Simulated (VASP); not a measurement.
# TaTe (Fm-3m) in VASP: single point with PBE

Aim: the single point of TaTe with PBE.

Everything below comes from runs of VASP 6.6.1. Logs are shortened: lines on timing, memory, paths and dates and some standing lists are left out, and cuts for length are marked.

### 1 The cell of the first run

It takes space group Fm-3m (No. 225, cubic). Conventional cell: a = 5.985 Å, b = 5.985 Å, c = 5.985 Å, α = 90.00°, β = 90.00°, γ = 90.00°. Within 3.9 Å of Ta (site symmetry m-3m) lie 6 Te at 2.99 Å. Te (site symmetry m-3m) has 6 Ta at 2.99 Å within 3.9 Å.

### 2 Single point, PBE

Input file POSCAR:

```
TaTe
1.0
    0.0000000000      2.9925240000      2.9925240000
    2.9925240000      0.0000000000      2.9925240000
    2.9925240000      2.9925240000      0.0000000000
Ta Te
1 1
Direct
    0.0000000000      0.0000000000      0.0000000000
    0.5000000000      0.5000000000      0.5000000000
```

Input file INCAR.step1:

```
SYSTEM = TaTe
PREC = Accurate
ENCUT = 400
EDIFF = 1E-6
ISMEAR = -1
SIGMA = 0.1
LREAL = .False.
LASPH = .True.
NELM = 120
ALGO = Normal
ISIF = 2
LWAVE = .False.
LCHARG = .True.
LMAXMIX = 4
GGA = PE
NBANDS = 16
GGA_COMPAT = .False.
NEDOS = 2001
LORBIT = 11
```

Input file KPOINTS.step1:

```
regular mesh
0
Gamma
  10 10 10
  0 0 0
```

Input file INCAR.step2:

```
SYSTEM = TaTe
PREC = Accurate
ENCUT = 400
EDIFF = 1E-6
ISMEAR = -5
SIGMA = 0.1
LREAL = .False.
LASPH = .True.
NELM = 120
ALGO = Normal
ISIF = 2
LWAVE = .False.
LCHARG = .False.
LMAXMIX = 4
GGA = PE
LORBIT = 11
NEDOS = 1001
ICHARG = 11
GGA_COMPAT = .False.
```

Input file KPOINTS.step2:

```
regular mesh
0
Gamma
  15 15 15
  0 0 0
```

Potentials or basis: VASP PAW PBE potentials, release 64 (Ta_pv, Te).

Started as:

```
> cat potpaw_PBE.64/Ta_pv/POTCAR potpaw_PBE.64/Te/POTCAR > POTCAR
> cp INCAR.step1 INCAR
> cp KPOINTS.step1 KPOINTS
> mpirun -np 1 vasp_std > vasp.out
> cp INCAR.step2 INCAR
> cp KPOINTS.step2 KPOINTS
> mpirun -np 1 vasp_std > vasp.out
```

OUTCAR:

```text
SYSTEM = TaTe
   PREC = Accurate
   ENCUT = 400
   EDIFF = 1E-6
   ISMEAR = -5
   LREAL = .False.
   LASPH = .True.
   NELM = 120
   ISIF = 2
   GGA = PE
   LORBIT = 11
   ICHARG = 11

 ion  position               nearest neighbor table
   1  0.000  0.000  0.000-   2 2.99   2 2.99   2 2.99   2 2.99   2 2.99   2 2.99
   2  0.500  0.500  0.500-   1 2.99   1 2.99   1 2.99   1 2.99   1 2.99   1 2.99

  LATTYP: Found a face centered cubic cell.
 ALAT       =     5.9850480000

  Lattice vectors:

 A1 = (   0.0000000000,   2.9925240000,   2.9925240000)
 A2 = (   2.9925240000,   0.0000000000,   2.9925240000)
 A3 = (   2.9925240000,   2.9925240000,   0.0000000000)

Analysis of symmetry for initial positions (statically):
=====================================================================
 Subroutine PRICEL returns:
 Original cell was already a primitive cell.

 Routine SETGRP: Setting up the symmetry group for a
 face centered cubic supercell.

 Subroutine GETGRP returns: Found 48 space group operations
 (whereof 48 operations were pure point group operations)
 out of a pool of 48 trial point group operations.

The static configuration has the point symmetry O_h .

Analysis of symmetry for dynamics (positions and initial velocities):
=====================================================================
 Subroutine PRICEL returns:
 Original cell was already a primitive cell.

 Routine SETGRP: Setting up the symmetry group for a
 face centered cubic supercell.

 Subroutine GETGRP returns: Found 48 space group operations
 (whereof 48 operations were pure point group operations)
 out of a pool of 48 trial point group operations.

The dynamic configuration has the point symmetry O_h .

 Subroutine INISYM returns: Found 48 space group operations
 (whereof 48 operations are pure point group operations),
 and found     1 'primitive' translations

----------------------------------------------------------------------------------------

                                     Primitive cell

  volume of cell :      53.5973

  direct lattice vectors                    reciprocal lattice vectors
     0.000000000  2.992524000  2.992524000    -0.167083038  0.167083038  0.167083038
     2.992524000  0.000000000  2.992524000     0.167083038 -0.167083038  0.167083038
     2.992524000  2.992524000  0.000000000     0.167083038  0.167083038 -0.167083038

  length of vectors
     4.232068027  4.232068027  4.232068027     0.289396310  0.289396310  0.289396310

  position of ions in fractional coordinates (direct lattice)
     0.000000000  0.000000000  0.000000000
     0.500000000  0.500000000  0.500000000

  ion indices of the primitive-cell ions
   primitive index   ion index
                 1           1
                 2           2

----------------------------------------------------------------------------------------

 KPOINTS: regular mesh

Automatic generation of k-mesh.
 Grid dimensions read from file:
 generate k-points for:   15   15   15

 Generating k-lattice:

  Cartesian coordinates                     Fractional coordinates (reciprocal lattice)
    -0.011138869  0.011138869  0.011138869     0.066666667  0.000000000  0.000000000
     0.011138869 -0.011138869  0.011138869     0.000000000  0.066666667  0.000000000
     0.011138869  0.011138869 -0.011138869     0.000000000  0.000000000  0.066666667

  Length of vectors
     0.019293087  0.019293087  0.019293087

  Shift w.r.t. Gamma in fractional coordinates (k-lattice)
     0.000000000  0.000000000  0.000000000

 TETIRR: Found    484 inequivalent tetrahedra from    20250

 Subroutine IBZKPT returns following result:
 ===========================================

 Found    120 irreducible k-points:

 Following reciprocal coordinates:
            Coordinates               Weight
  0.000000  0.000000  0.000000      1.000000
  0.066667  0.000000  0.000000      8.000000
  0.133333  0.000000  0.000000      8.000000
  0.200000  0.000000  0.000000      8.000000
  0.266667  0.000000  0.000000      8.000000
  0.333333  0.000000  0.000000      8.000000
[... 16 lines left out ...]
  0.133333  0.133333  0.000000      6.000000
  0.200000  0.133333  0.000000     24.000000
 [... further k-points ...]
   k-points           NKPTS =    120   k-points in BZ     NKDIM =    120   number of bands    NBANDS=     12
   number of dos      NEDOS =   1001   number of ions     NIONS =      2
   total plane-waves  NPLWV =  21952
   dimension x,y,z NGX =    28 NGY =   28 NGZ =   28
   dimension x,y,z NGXF=    56 NGYF=   56 NGZF=   56
   ions per type =               1   1
   NGX,Y,Z   is equivalent  to a cutoff of  11.00, 11.00, 11.00 a.u.
   NGXF,Y,Z  is equivalent  to a cutoff of  22.00, 22.00, 22.00 a.u.
 SYSTEM =  TaTe
   PREC   = accura    normal or accurate (medium, high low for compatibility)
   ISTART =      0    job   : 0-new  1-cont  2-samecut
   ICHARG =     11    charge: 1-file 2-atom 10-const
   ISPIN  =      1    spin polarized calculation?
   LNONCOLLINEAR =      F non collinear calculations
   LSORBIT =      F    spin-orbit coupling
   LASPH  =      T    aspherical Exc in radial PAW
   ENCUT  =  400.0 eV  29.40 Ry    5.42 a.u.   6.90  6.90  6.90*2*pi/ulx,y,z
   NELM   =    120;   NELMIN=  2; NELMDL=  0     # of ELM steps
   EDIFF  = 0.1E-05   stopping-criterion for ELM
   LREAL  =      F    real-space projection
   EDIFFG = 0.1E-04   stopping-criterion for IOM
   NSW    =      0    number of steps for IOM
   IBRION =     -1    ionic relax: 0-MD 1-quasi-New 2-CG
   NFREE  =      0    steps in history (QN), initial steepest desc. (CG)
   ISIF   =      2    stress and relaxation
   ISYM   =      2    0-nonsym 1-usesym 2-fastsym
   POTIM  = 0.5000    time-step for ionic-motion
   TEBEG  =    0.0;   TEEND  =   0.0 temperature during run
   PSTRESS=    0.0 pullay stress
   NELECT =      17.0000    total number of electrons
   NUPDOWN=      -1.0000    fix difference up-down
   EMIN   =  10.00;   EMAX   =-10.00  energy-range for DOS
   EFERMI =   0.00;   METHOD = LEGACY
   ISMEAR =    -5;   SIGMA  =   0.10  broadening in eV -4-tet -1-fermi 0-gaus
   EFERMI_NEDOS =   21; number of points for ismear=-14 and -15
   IALGO  =     38    algorithm
   IMIX   =      4    mixing-type and parameters
     AMIX     =   0.40;   BMIX     =  1.00
     AMIX_MAG =   1.60;   BMIX_MAG =  1.00
  volume/ion in A,a.u.               =      26.80       180.85
  Fermi-wavevector in a.u.,A,eV,Ry     =   1.116461  2.109805 16.959456  1.246485
  Thomas-Fermi vector in A             =   2.253075
   LORBIT       =     11    0 simple, 1 ext, 2 COOP (PROOUT), +10 PAW based schemes
   GGA     = PE    functional components
   LHFCALC =     F    Hartree Fock is set to
   AEXX    =    0.0000 exact exchange contribution
   IVDW    =     0    specifies the selected vdW correction
   LEPSILON=     F    determine dielectric tensor
   LRPA    =     F    only Hartree local field effects (RPA)
 non-spin polarized calculation
 Fermi weights with tetrahedron method with Bloechl corrections
  energy-cutoff  :      400.00
  volume of cell :       53.60
 maximum number of plane-waves:       990

 number of electron      17.0000001 magnetization

 Free energy of the ion-electron system (eV)
  ---------------------------------------------------
  ext. energy  EPLUGINS =         0.00000000
  ---------------------------------------------------
  free energy    TOTEN  =       -13.05794749 eV

  energy without entropy =      -13.05794749  energy(sigma->0) =      -13.05794749

 E-fermi :   6.6527     XC(G=0): -10.3881

 val. band max:        6.6856944440   @ k =  -0.3333   0.2000   0.0000
 cond. band min:       6.5540125387   @ k =   0.4000   0.4000   0.0000
 fundamental gap:     -0.1316819052
 Fermi energy:         6.6526637104

 k-point     1 :       0.0000    0.0000    0.0000
  band No.  band energies     occupation
      1     -28.9589      2.00000
      2     -28.9589      2.00000
      3     -28.9589      2.00000
      4      -6.7139      2.00000
      5       4.8543      2.00000
      6       4.8543      2.00000
      7       4.8543      2.00000
      8       5.5798      2.00000
      9       5.5798      2.00000
     10       5.5798      2.00000
     11       5.8759      2.00000
     12       5.8759      2.00000

 k-point     2 :       0.0667    0.0000    0.0000
  band No.  band energies     occupation
      1     -28.9599      2.00000
      2     -28.9589      2.00000
      3     -28.9589      2.00000
      4      -6.6712      2.00000
      5       4.2833      2.00000
      6       4.5095      2.00000
      7       4.5095      2.00000
      8       5.6548      2.00000
      9       5.6548      2.00000
     10       5.7739      2.00000
     11       6.2574      2.02385
     12       6.2574      2.00356

 k-point     3 :       0.1333    0.0000    0.0000
  band No.  band energies     occupation
      1     -28.9629      2.00000
      2     -28.9591      2.00000
      3     -28.9591      2.00000
      4      -6.5462      2.00000
      5       3.3354      2.00000
      6       3.9781      2.00000
      7       3.9781      2.00000
      8       5.7921      2.00000
      9       5.7921      2.00000
     10       5.9222      2.00000
     11       6.9797      0.19768
     12       6.9797     -0.01551

 k-point     4 :       0.2000    0.0000    0.0000
  band No.  band energies     occupation
      1     -28.9672      2.00000
      2     -28.9594      2.00000
      3     -28.9594      2.00000
      4      -6.3487      2.00000
      5       2.3702      2.00000
      6       3.4919      2.00000
      7       3.4919      2.00000
      8       5.9995      2.00000
      9       5.9995      2.00000
     10       6.0435      2.00000
     11       7.7813      0.00000
     12       7.7813      0.00000

 k-point     5 :       0.2667    0.0000    0.0000
  band No.  band energies     occupation
      1     -28.9721      2.00000
      2     -28.9597      2.00000
      3     -28.9597      2.00000
      4      -6.0979      2.00000
      5       1.4784      2.00000
      6       3.0879      2.00000
      7       3.0879      2.00000
      8       6.2073      2.00000
      9       6.2647      2.00000
     10       6.2647      2.00000
     11       8.5955      0.00000
     12       8.5955      0.00000
[... 228 lines left out ...]
      1     -28.9644      2.00000
      2     -28.9603      2.00000
      3     -28.9588      2.00000
      4      -6.4537      2.00000
      5       2.8344      2.00000
      6       3.6340      2.00000
      7       3.8717      2.00000
      8       5.7839      2.00000
      9       5.9797      2.00000
     10       6.1452      2.00000
     11       6.7552      0.32842
     12       7.6935      0.00000

 k-point    22 :      -0.0667    0.0667    0.0000
  band No.  band energies     occupation
      1     -28.9613      2.00000
      2     -28.9596      2.00000
      3     -28.9588      2.00000
      4      -6.6015      2.00000
      5       3.6619      2.00000
      6       4.0972      2.00000
      7       4.3268      2.00000
      8       5.6576      2.00000
      9       5.8501      2.00000
     10       6.0303      2.00000
     11       6.1956      2.22553
     12       6.9051      0.16341

 k-point    23 :       0.1333    0.1333    0.0000
  band No.  band energies     occupation
      1     -28.9621      2.00000
      2     -28.9603      2.00000
      3     -28.9603      2.00000
      4      -6.4980      2.00000
      5       2.8796      2.00000
      6       4.1653      2.00000
      7       4.1653      2.00000
      8       5.3228      2.00000
      9       5.9760      2.00000
     10       6.5171      1.98818
     11       6.5171      1.55679
     12       6.6712      0.10580

 k-point    24 :       0.2000    0.1333    0.0000
  band No.  band energies     occupation
      1     -28.9649      2.00000
      2     -28.9609      2.00000
      3     -28.9605      2.00000
      4      -6.3617      2.00000
      5       2.3349      2.00000
      6       3.7782      2.00000
      7       3.8777      2.00000
      8       5.3373      2.00000
      9       6.0881      2.00000
     10       6.5382      1.81586
     11       6.9352     -0.03350
     12       7.2431      0.00000

 [... further k-points ...]

------------------------ aborting loop because EDIFF is reached ----------------------------------------

  FORCE on cell =-STRESS in cart. coord.  units (eV):
  Direction    XX          YY          ZZ          XY          YZ          ZX
  --------------------------------------------------------------------------------------
  -------------------------------------------------------------------------------------
  Total       -3.7706297     -3.7706297     -3.7706297      0.0000000      0.0000000      0.0000000
  in kB     -112.7149565   -112.7149565   -112.7149565      0.0000000      0.0000000      0.0000000
  external PRESSURE =    -112.7149565 kB  Pullay stress =       0.0000000 kB

 VOLUME and BASIS-vectors are now :
 -----------------------------------------------------------------------------
  energy-cutoff  :      400.00
  volume of cell :       53.60
      direct lattice vectors                 reciprocal lattice vectors
     0.000000000  2.992524000  2.992524000    -0.167083038  0.167083038  0.167083038
     2.992524000  0.000000000  2.992524000     0.167083038 -0.167083038  0.167083038
     2.992524000  2.992524000  0.000000000     0.167083038  0.167083038 -0.167083038

 POSITION                                       TOTAL-FORCE (eV/Angst)
 -----------------------------------------------------------------------------------
      0.00000      0.00000      0.00000        -0.000000     -0.000000      0.000000
      2.99252      2.99252      2.99252         0.000000      0.000000     -0.000000
 -----------------------------------------------------------------------------------
    total drift:                               -0.000000      0.000000      0.000000

  FREE ENERGIE OF THE ION-ELECTRON SYSTEM (eV)
  ---------------------------------------------------
  free  energy   TOTEN  =       -13.0579474943 eV

  energy  without entropy=      -13.0579474943  energy(sigma->0) =      -13.05794749

 total charge

# of ion       s       p       d       tot
------------------------------------------
    1        0.297   6.029   2.262   8.587
    2        1.335   1.948   0.097   3.380
--------------------------------------------------
tot          1.633   7.976   2.358  11.967
```

Wall time 63 s (1 thread of Intel Xeon 8481C, shared host); peak memory 0.19 GiB.

Results:

```yaml
Valence_electrons_inside_the_program's_atomic_spheres: Ta 8.59; Te 3.38
```

Caveat: the highest band is partly filled, so the run has too few bands; spin-orbit coupling is left out, which moves the levels of the heavy elements.
